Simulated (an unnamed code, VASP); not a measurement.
One calculation of TiSi2, two programs

```
Ti Si
1.0
     0.00000    4.14711    4.13400
     2.41350    0.00000    4.13400
     2.41350    4.14711    0.00000
Ti Si
2 4
Cartesian
  3.6202 6.2207 6.2010
  2.4135 4.1471 4.1340
  1.2067 0.7147 2.0670
  1.2067 3.4324 2.0670
  2.4135 1.3589 4.1340
  2.4135 6.9354 4.1340
```

Alike in both runs: task single point; functional PBEsol; k mesh 14 × 14 × 14; occupations gaussian, width 0.15 eV; no spin polarisation.

|  | VASP | unnamed code |
| --- | --- | --- |
| version | VASP 6.6.1 | unnamed code |
| potentials or method | VASP PAW PBE potentials, release 64 (Ti_sv, Si) | scalar-relativistic, plane waves, PAW |
| plane-wave cutoff (eV) | 520 | 420 |
| valence electrons in the cell | 40 | 40 |

The unnamed code gave:

```
gap on the k mesh at the Fermi level (eV)                     : none
pressure (GPa)                                                : 1.5
traceless stress, the component that is largest in VASP (GPa) : 9.52
rms of the force components (eV/Å)                            : 0.026
```

Problem. What did VASP give for the same quantities?

Solution. gap on the k mesh at the Fermi level (eV): none; pressure (GPa): 1.7; traceless stress, the component that is largest in VASP (GPa): 9.59; rms of the force components (eV/Å): 0.027.

VASP's potentials were made for PBE, not for PBEsol. Atom by atom the forces differ by 0.000 eV/Å (rms over components). A gap of «none» marks a metal or a gap that the smearing closes.

How long it took:

- unnamed code: 48 s of wall time on 1 thread of an Arm Neoverse V2, started by `dft run input.yaml --threads 1 --pin off --max-ram 2560MiB --backend cpu --events-out ev --progress --plain --runs-dir out`.

Each time is that of a single run on a host shared with other jobs, which can slow it. A time includes anything else that the run computed. The unnamed code was a development build.
